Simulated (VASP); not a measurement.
Here is a VASP 6.6.1 calculation.

The input INCAR:

```
SYSTEM = CoGe3Pd
PREC = Accurate
ENCUT = 600
EDIFF = 1E-7
ISMEAR = 0
SIGMA = 0.1
LREAL = .False.
LASPH = .True.
NELM = 150
ALGO = Normal
ISIF = 3
LWAVE = .False.
LCHARG = .False.
ISPIN = 2
MAGMOM = 2.13 0 0 0 0
LORBIT = 11
LMAXMIX = 4
GGA = PE
IBRION = 2
NSW = 100
EDIFFG = -0.01
KPAR = 4
```

The input KPOINTS:

```
Automatic mesh
0
Gamma
  8 8 8
  0 0 0
```

Contents of POSCAR:

```
CoGe3Pd
1.0
    4.6961454902      0.0000000000      0.0000000000
    0.0000000000      4.6961454902      0.0000000000
    0.0000000000      0.0000000000      4.8282783967
Co Ge Pd
1 3 1
Direct
    0.0000000000      0.0000000000      0.5000000000
    0.0000000000      0.5000000000      0.0000000000
    0.5000000000      0.0000000000      0.0000000000
    0.5000000000      0.5000000000      0.5000000000
    0.0000000000      0.0000000000      0.0000000000
```

Potentials or basis: VASP PAW PBE potentials, release 64 (Co, Ge_d, Pd).

Command:

```sh
$ cat potpaw_PBE.64/Co/POTCAR potpaw_PBE.64/Ge_d/POTCAR potpaw_PBE.64/Pd/POTCAR > POTCAR
$ mpirun -np 4 vasp_std > vasp.out
```

(1) Estimate the space group after relaxing (to 0.1 Å).

(2) Estimate the relaxed cell.

(3) Predict the relaxed volume.

(4) Predict the net moment.

## Answers

(1) P4/mmm (No. 123).

(2) a = 4.714 Å, b = 4.714 Å, c = 4.801 Å, α = 90.00°, β = 90.00°, γ = 90.00°.

(3) 21.34 Å³/atom.

(4) 1.93 μB per cell.

Timing: the PBE cell relaxation behind this (5 atoms in its input) took 9.4 min (wall time) on 4 MPI ranks of Intel Xeon Platinum 8259CL (Skylake/Cascade Lake). The host was shared with other jobs, which can slow a run.
